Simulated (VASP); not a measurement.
# H20SO12 in VASP: further runs

H20SO12 is run at these levels: PBE+D3(BJ); tasks: single point.

Everything below comes from runs of VASP 6.6.1. Logs are shortened: lines on timing, memory, paths and dates and some standing lists are left out, and cuts for length are marked.

## 1. The cell of the first run

The cell holds a disordered packing, 33 atoms: a = 7.586 Å, b = 7.586 Å, c = 7.586 Å, α = 90.00°, β = 90.00°, γ = 90.00°.

## 2. Single point, PBE+D3(BJ)

INCAR

```
ALGO = Normal ; EDIFF = 1E-6
ENCUT = 520 ; GGA = PE
GGA_COMPAT = False ; ISIF = 2
ISMEAR = -1 ; IVDW = 12
LASPH = True ; LCHARG = False
LREAL = Auto ; LWAVE = False
NBANDS = 71 ; NELM = 120
PREC = Accurate ; SIGMA = 0.05
```

KPOINTS

```
k-points
0
Gamma
  1 1 1
```

POSCAR

```
H20SO12
1.0
    7.5857560000      0.0000000000      0.0000000000
    0.0000000000      7.5857560000      0.0000000000
    0.0000000000      0.0000000000      7.5857560000
O H S
12 20 1
Direct
    0.2389610212      0.5246675480      0.2594336016
    0.1754604287      0.6896609909      0.9080703360
    0.9175618093      0.4968786236      0.7764947884
    0.9270664651      0.0176383211      0.4218432546
    0.8772362306      0.6940771625      0.2913750455
    0.3139172945      0.1678804327      0.9185900522
    0.2124244439      0.8953359428      0.6352695763
    0.7072993120      0.1407110906      0.7259922412
    0.5598387293      0.4640012149      1.0273992467
    1.0093522650      0.1392873696      0.0866887888
    0.4844606128      0.6087198165      0.5370460110
    0.6804463523      0.3846419526      0.4003160661
    0.2402529161      0.5940343982      0.3719339246
    0.1805489130      0.6075729301      0.1880366308
    0.1055135441      0.7807791339      0.8433437617
    0.2565334292      0.6387893310      0.8380970862
    0.8347223401      0.5256957909      0.8757465966
    1.0260282561      0.5397616269      0.8284342391
    1.0141639146      0.0188511204      0.3148664418
    0.8805318811      0.1303495657      0.4426717653
    0.9029950344      0.8035586697      0.3600827656
    0.8029786352      0.7596869712      0.2075205161
    0.2382359781      0.2455523220      0.8472062640
    0.3691523956      0.0885870835      0.8375170517
    0.0982367479      0.9253131791      0.5922020165
    0.2765709838      0.8253495103      0.5512568556
    0.8123250998      0.2019047278      0.7547303130
    0.6311829698      0.2427576104      0.6979923952
    0.6089702859      0.3446723043      0.9966046891
    0.4662554398      0.4383478720      1.1082876908
    1.1200597541      0.1306659481      0.0259565428
    1.0192128510      0.2615428179      0.1010050943
    0.6684106370      0.5490026307      0.5036940287
```

Potentials or basis: VASP PAW PBE potentials, release 64 (O, H, S).

Command:

```sh
$ cat potpaw_PBE.64/O/POTCAR potpaw_PBE.64/H/POTCAR potpaw_PBE.64/S/POTCAR > POTCAR
$ mpirun -np 1 vasp_gam > vasp.out
```

OUTCAR:

```text
EDIFF = 1E-6
   ENCUT = 520
   GGA = PE
   ISIF = 2
   ISMEAR = -1
   IVDW = 12
   LASPH = True
   LREAL = Auto
   NELM = 120
   PREC = Accurate
 IVDW          = 12

 ion  position               nearest neighbor table
   1  0.239  0.525  0.259-  14 0.94  13 1.00
   2  0.175  0.690  0.908-  16 0.90  15 1.00
   3  0.918  0.497  0.776-  18 0.97  17 1.00
   4  0.927  0.018  0.422-  20 0.94  19 1.05
   5  0.877  0.694  0.291-  22 0.98  21 1.00
   6  0.314  0.168  0.919-  24 0.96  23 0.98
   7  0.212  0.895  0.635-  25 0.95  26 0.96
   8  0.707  0.141  0.726-  27 0.95  28 0.99
   9  0.560  0.464  0.027-  30 0.96  29 1.01
  10  0.009  0.139  0.087-  32 0.94  31 0.96
  11  0.484  0.609  0.537-  33 1.49
  12  0.680  0.385  0.400-  33 1.48
  13  0.240  0.594  0.372-   1 1.00
  14  0.181  0.608  0.188-   1 0.94
  15  0.106  0.781  0.843-   2 1.00
  16  0.257  0.639  0.838-   2 0.90
[... 14 lines left out ...]
  31  0.120  0.131  0.026-  10 0.96
  32  0.019  0.262  0.101-  10 0.94
  33  0.668  0.549  0.504-  12 1.48  11 1.49

  LATTYP: Found a simple cubic cell.
 ALAT       =     7.5857560000

  Lattice vectors:

 A1 = (   7.5857560000,   0.0000000000,   0.0000000000)
 A2 = (   0.0000000000,   7.5857560000,   0.0000000000)
 A3 = (   0.0000000000,   0.0000000000,   7.5857560000)

Analysis of symmetry for initial positions (statically):
=====================================================================
 Subroutine PRICEL returns:
 Original cell was already a primitive cell.

 Routine SETGRP: Setting up the symmetry group for a
 simple cubic supercell.

 Subroutine GETGRP returns: Found  1 space group operations
 (whereof  1 operations were pure point group operations)
 out of a pool of 48 trial point group operations.

The static configuration has the point symmetry C_1 .

Analysis of symmetry for dynamics (positions and initial velocities):
=====================================================================
 Subroutine PRICEL returns:
 Original cell was already a primitive cell.

 Routine SETGRP: Setting up the symmetry group for a
 simple cubic supercell.

 Subroutine GETGRP returns: Found  1 space group operations
 (whereof  1 operations were pure point group operations)
 out of a pool of 48 trial point group operations.

The dynamic configuration has the point symmetry C_1 .

 Subroutine INISYM returns: Found  1 space group operations
 (whereof  1 operations are pure point group operations),
 and found     1 'primitive' translations

----------------------------------------------------------------------------------------

                                     Primitive cell

  volume of cell :     436.5124

  direct lattice vectors                    reciprocal lattice vectors
     7.585756000  0.000000000  0.000000000     0.131826017  0.000000000  0.000000000
     0.000000000  7.585756000  0.000000000     0.000000000  0.131826017  0.000000000
     0.000000000  0.000000000  7.585756000     0.000000000  0.000000000  0.131826017

  length of vectors
     7.585756000  7.585756000  7.585756000     0.131826017  0.131826017  0.131826017

  position of ions in fractional coordinates (direct lattice)
     0.238961021  0.524667548  0.259433602
     0.175460429  0.689660991  0.908070336
     0.917561809  0.496878624  0.776494788
     0.927066465  0.017638321  0.421843255
     0.877236231  0.694077163  0.291375045
     0.313917295  0.167880433  0.918590052
[... 25 lines left out ...]
     0.019212851  0.261542818  0.101005094
     0.668410637  0.549002631  0.503694029

  ion indices of the primitive-cell ions
   primitive index   ion index
                 1           1
                 2           2
                 3           3
                 4           4
                 5           5
                 6           6
[... 25 lines left out ...]
                32          32
                33          33

----------------------------------------------------------------------------------------

 KPOINTS: k-points

Automatic generation of k-mesh.
 Grid dimensions read from file:
 generate k-points for:    1    1    1

 Generating k-lattice:

  Cartesian coordinates                     Fractional coordinates (reciprocal lattice)
     0.131826017  0.000000000  0.000000000     1.000000000  0.000000000  0.000000000
     0.000000000  0.131826017  0.000000000     0.000000000  1.000000000  0.000000000
     0.000000000  0.000000000  0.131826017     0.000000000  0.000000000  1.000000000

  Length of vectors
     0.131826017  0.131826017  0.131826017

  Shift w.r.t. Gamma in fractional coordinates (k-lattice)
     0.000000000  0.000000000  0.000000000

 Subroutine IBZKPT returns following result:
 ===========================================

 Found      1 irreducible k-points:

 Following reciprocal coordinates:
            Coordinates               Weight
  0.000000  0.000000  0.000000      1.000000
   k-points           NKPTS =      1   k-points in BZ     NKDIM =      1   number of bands    NBANDS=     71
   number of dos      NEDOS =    301   number of ions     NIONS =     33
   total plane-waves  NPLWV = 175616
   dimension x,y,z NGX =    56 NGY =   56 NGZ =   56
   dimension x,y,z NGXF=   112 NGYF=  112 NGZF=  112
   ions per type =              12  20   1
   NGX,Y,Z   is equivalent  to a cutoff of  12.27, 12.27, 12.27 a.u.
   NGXF,Y,Z  is equivalent  to a cutoff of  24.55, 24.55, 24.55 a.u.
 SYSTEM =  unknown system
   PREC   = accura    normal or accurate (medium, high low for compatibility)
   ISTART =      0    job   : 0-new  1-cont  2-samecut
   ICHARG =      2    charge: 1-file 2-atom 10-const
   ISPIN  =      1    spin polarized calculation?
   LNONCOLLINEAR =      F non collinear calculations
   LSORBIT =      F    spin-orbit coupling
   LASPH  =      T    aspherical Exc in radial PAW
   ENCUT  =  520.0 eV  38.22 Ry    6.18 a.u.  14.10 14.10 14.10*2*pi/ulx,y,z
   NELM   =    120;   NELMIN=  2; NELMDL= -5     # of ELM steps
   EDIFF  = 0.1E-05   stopping-criterion for ELM
   LREAL  =      T    real-space projection
   EDIFFG = 0.1E-04   stopping-criterion for IOM
   NSW    =      0    number of steps for IOM
   IBRION =     -1    ionic relax: 0-MD 1-quasi-New 2-CG
   NFREE  =      0    steps in history (QN), initial steepest desc. (CG)
   ISIF   =      2    stress and relaxation
   ISYM   =      2    0-nonsym 1-usesym 2-fastsym
   POTIM  = 0.5000    time-step for ionic-motion
   TEBEG  =    0.0;   TEEND  =   0.0 temperature during run
   PSTRESS=    0.0 pullay stress
   NELECT =      98.0000    total number of electrons
   NUPDOWN=      -1.0000    fix difference up-down
   EMIN   =  10.00;   EMAX   =-10.00  energy-range for DOS
   EFERMI =   0.00;   METHOD = LEGACY
   ISMEAR =    -1;   SIGMA  =   0.05  broadening in eV -4-tet -1-fermi 0-gaus
   EFERMI_NEDOS =   21; number of points for ismear=-14 and -15
   IALGO  =     38    algorithm
   IMIX   =      4    mixing-type and parameters
     AMIX     =   0.40;   BMIX     =  1.00
     AMIX_MAG =   1.60;   BMIX_MAG =  1.00
  volume/ion in A,a.u.               =      13.23        89.26
  Fermi-wavevector in a.u.,A,eV,Ry     =   0.994988  1.880255 13.469792  0.990002
  Thomas-Fermi vector in A             =   2.126977
   LORBIT       =      0    0 simple, 1 ext, 2 COOP (PROOUT), +10 PAW based schemes
   GGA     = PE    functional components
   LHFCALC =     F    Hartree Fock is set to
   AEXX    =    0.0000 exact exchange contribution
   IVDW    =    12    specifies the selected vdW correction
   LEPSILON=     F    determine dielectric tensor
   LRPA    =     F    only Hartree local field effects (RPA)
 non-spin polarized calculation
  energy-cutoff  :      520.00
  volume of cell :      436.51
 maximum number of plane-waves:      5877
   NGX = 29   NGY = 29   NGZ = 29

 number of electron      97.9999981 magnetization

 Free energy of the ion-electron system (eV)
  ---------------------------------------------------
  ext. energy  EPLUGINS =         0.00000000
  ---------------------------------------------------
  free energy    TOTEN  =      -160.62840530 eV

  energy without entropy =     -160.62840530  energy(sigma->0) =     -160.62840530

 E-fermi :  -2.4692     XC(G=0):  -6.1423

 val. band max:       -3.7616946140   @ k =   0.0000   0.0000   0.0000
 cond. band min:      -0.8509068259   @ k =   0.0000   0.0000   0.0000
 fundamental gap:      2.9107877881
 Fermi energy:        -2.4692491782

 k-point     1 :       0.0000    0.0000    0.0000
  band No.  band energies     occupation
      1     -24.8509      2.00000
      2     -23.2655      2.00000
      3     -23.1574      2.00000
      4     -22.9885      2.00000
      5     -22.7250      2.00000
      6     -22.6279      2.00000
[... 53 lines left out ...]
     60       4.5104      0.00000
     61       4.7892      0.00000
 [bands above 61 left out]

------------------------ aborting loop because EDIFF is reached ----------------------------------------

 Edisp (eV)   -1.06937

 E8    (eV) :    -0.2379

  FORCE on cell =-STRESS in cart. coord.  units (eV):
  Direction    XX          YY          ZZ          XY          YZ          ZX
  --------------------------------------------------------------------------------------
  -------------------------------------------------------------------------------------
  Total       3.49956     1.92352     3.29740     2.28606    -1.43853     0.96450
  in kB      12.84480     7.06010    12.10278     8.39078    -5.27997     3.54009
  external pressure =       10.67 kB  Pullay stress =        0.00 kB

 VOLUME and BASIS-vectors are now :
 -----------------------------------------------------------------------------
  energy-cutoff  :      520.00
  volume of cell :      436.51
      direct lattice vectors                 reciprocal lattice vectors
     7.585756000  0.000000000  0.000000000     0.131826017  0.000000000  0.000000000
     0.000000000  7.585756000  0.000000000     0.000000000  0.131826017  0.000000000
     0.000000000  0.000000000  7.585756000     0.000000000  0.000000000  0.131826017

 POSITION                                       TOTAL-FORCE (eV/Angst)
 -----------------------------------------------------------------------------------
      1.81270      3.98000      1.96800         0.716223     -0.157370      2.192865
      1.33100      5.23160      6.88840        -4.178149      1.965197      3.479566
      6.96040      3.76920      5.89030        -1.847490     -0.548104      0.922370
      7.03250      0.13380      3.20000         2.690307     -2.657388     -1.488862
      6.65450      5.26510      2.21030        -0.290430      1.291780     -0.326181
      2.38130      1.27350      6.96820        -0.649225      1.100140      0.299337
[... 25 lines left out ...]
      0.14574      1.98400      0.76620        -0.690114      2.401861      0.990684
      5.07040      4.16460      3.82090        -1.105550     -0.683011     -0.609506
 -----------------------------------------------------------------------------------
    total drift:                                0.008220     -0.015532     -0.004612

  FREE ENERGIE OF THE ION-ELECTRON SYSTEM (eV)
  ---------------------------------------------------
  free  energy   TOTEN  =      -161.6977793256 eV

  energy  without entropy=     -161.6977793256  energy(sigma->0) =     -161.69777933
```

It took 70 s on 1 thread of Intel Xeon (Emerald Rapids), shared host; peak memory 0.38 GiB.

Results:

```yaml
Free_energy: -161.6978 eV
Pressure: 1.1 GPa
Largest_force: 5.782 eV/Å
Band_gap_on_the_k_mesh: 2.91 eV
Dispersion_energy_per_atom: -0.032 eV
```

Forces in eV/Å, atoms in the order of the input:
```
O    0.716 -0.157  2.193
O   -4.178  1.965  3.480
O   -1.847 -0.548  0.922
O    2.690 -2.657 -1.489
O   -0.290  1.292 -0.326
O   -0.649  1.100  0.299
O    0.973  0.299  1.046
O   -1.706  0.233 -0.366
O    1.533 -0.973 -1.308
O   -0.815 -1.454  0.135
O    0.927 -0.086 -0.072
O    0.004  0.782  0.822
H    0.375 -1.251 -0.798
H   -1.018  1.043 -1.762
H    1.466 -0.824  0.137
H    3.428 -1.285 -2.985
H    0.382 -0.352 -0.954
H    0.954  0.505  0.316
H   -1.796  1.177  1.451
H   -0.814  1.799  0.003
H    0.019 -0.418  0.511
H   -0.121 -0.779 -0.403
H    0.616 -0.327 -0.029
H    0.214 -0.735 -0.712
H   -1.106  0.487 -1.141
H    0.179 -0.215 -0.384
H    1.564  0.574  0.574
H    0.113 -0.786 -0.057
H   -0.684  1.161  0.436
H   -0.787 -0.033  0.772
H    1.452 -1.255 -0.694
H   -0.690  2.402  0.991
S   -1.106 -0.683 -0.610
```

Stress tensor (GPa, compression positive):
```
 1.28  0.84  0.35
 0.84  0.71 -0.53
 0.35 -0.53  1.21
```

Levels at points of the mesh, in eV from the valence-band top:
| k point | band 46 | band 47 | band 48 | band 49 | band 50 | band 51 | band 52 | band 53 |
| --- | --- | --- | --- | --- | --- | --- | --- | --- |
| (0.00, 0.00, 0.00) | -0.43 | -0.31 | -0.23 | 0.00 | 2.91 | 4.41 | 6.54 | 6.64 |

Caveat: the k points lie up to 0.83 Å⁻¹ apart; the atoms stand as in a frame of molecular dynamics.

## 3. Single point, PBE+D3(BJ)

This run uses another cell than the first one, of 12.47 Å³/atom.

INCAR

```
SYSTEM = H20SO12
ALGO = Normal ; EDIFF = 1E-6
ENCUT = 520 ; GGA = PE
GGA_COMPAT = .False. ; ISIF = 2
ISMEAR = -1 ; IVDW = 12
LASPH = .True. ; LCHARG = .True.
LELF = .True. ; LREAL = Auto
LVHAR = .True. ; LWAVE = .False.
NBANDS = 71 ; NELM = 120
PREC = Accurate ; SIGMA = 0.05
```

KPOINTS

```
k-points
0
Gamma
  1 1 1
  0 0 0
```

POSCAR

```
H20SO12
1.0
    7.4374050000      0.0000000000      0.0000000000
    0.0000000000      7.4374050000      0.0000000000
    0.0000000000      0.0000000000      7.4374050000
O H S
12 20 1
Direct
    0.2589343998      0.5231663463      0.2361441928
    0.1984294253      0.6869062529      0.9291681709
    0.8830768259      0.5026349916      0.8678968000
    0.8901491851      0.0178825814      0.4699488599
    0.8319030630      0.6927416216      0.2663294523
    0.3717694545      0.2074244982      0.8163196706
    0.1938848295      0.8865323322      0.5889150853
    0.7480431683      0.1068652305      0.7780401901
    0.5643769567      0.5211226227      0.9724225049
    0.9962480193      0.1697366218      0.0490897027
    0.4951996025      0.6362030843      0.4933575622
    0.6594369945      0.3641323822      0.3959176621
    0.3700349786      0.4772363479      0.1893402336
    0.2226851973      0.4652429174      0.3463304741
    0.3133485403      0.6886138378      0.8681791566
    0.1939386117      0.6065825379      1.0358451637
    0.8997627533      0.3971277616      0.9353934605
    1.0132700855      0.5764645061      0.8588344994
    0.8519772690      0.1178905815      0.3891545505
    0.8345383907      0.0528947933      0.5859705099
    0.9103712921      0.7802721514      0.3431707699
    0.8760582488      0.7021938431      0.1506170499
    0.2583293501      0.1641298275      0.7782956555
    0.4353265689      0.1223007218      0.7493339411
    0.1116652919      0.9448994643      0.5062921812
    0.2915533039      0.8273181305      0.5164570169
    0.7632500852      0.0416543136      0.8850129850
    0.7104494108      0.2173473140      0.8228542079
    0.5944680974      0.6101052719      0.8907542348
    0.5058081414      0.4189767802      0.9003812486
    1.1185487411      0.1246940297      0.0332373993
    0.9980228319      0.2316937158      0.1534271698
    0.6678270176      0.5317311616      0.5111325792
```

Potentials or basis: VASP PAW PBE potentials, release 64 (O, H, S).

Command:

```sh
$ cat potpaw_PBE.64/O/POTCAR potpaw_PBE.64/H/POTCAR potpaw_PBE.64/S/POTCAR > POTCAR
$ mpirun -np 1 vasp_gam > vasp.out
```

Wall time 1.7 min (1 thread of Intel Xeon 8481C, shared host); peak memory 0.4 GiB.

The run converged. Its results:

* Free energy: -161.2620 eV
* Pressure: 0.8 GPa
* Largest force: 4.789 eV/Å
* Band gap on the k mesh: 1.92 eV
* Dispersion energy per atom: -0.034 eV

Forces in eV/Å, atoms in the order of the input:
```
O   -1.304  0.325 -0.390
O   -1.477  0.219 -0.140
O    2.590  3.616 -1.777
O   -0.237  1.039 -1.185
O    0.598  1.532  4.340
O   -0.091  1.389  1.160
O    1.906 -0.784 -0.188
O   -0.263 -1.258 -1.802
O   -2.482 -3.599  1.185
O    0.079 -2.346 -3.487
O    2.265 -0.808  1.092
O    0.506  1.603  1.803
H    0.944 -0.329  0.182
H    0.345 -0.180  0.163
H   -0.023 -0.386  0.290
H    0.917  0.374 -0.074
H    0.772 -1.444  0.991
H   -2.330 -1.730  0.249
H    0.128 -0.898  0.577
H    0.104 -0.106  0.175
H   -1.620 -1.173 -1.305
H    0.980 -0.208 -2.981
H   -2.078  0.068 -0.233
H    2.150 -1.491 -1.059
H   -0.508  0.281 -0.289
H   -1.021  0.572  0.651
H    0.652 -1.311  1.483
H   -0.530  2.526  0.437
H    1.016  1.664 -1.701
H    0.503  1.470  0.855
H   -0.132 -0.015 -0.027
H    0.163  2.346  3.854
S   -2.522 -0.956 -2.853
```

Stress tensor (GPa, compression positive):
```
-0.03 -1.59 -0.76
-1.59 -0.36 -1.39
-0.76 -1.39  2.88
```

Levels at points of the mesh, in eV from the valence-band top:
```tsv
k point	band 47	band 48	band 49	band 50	band 51	band 52
(0.00, 0.00, 0.00)	-0.57	-0.43	0.00	1.92	3.95	5.68
```

Caveat: the k points lie up to 0.84 Å⁻¹ apart, too coarse for converged energies, forces and pressures.

[end of part 1 of 2]
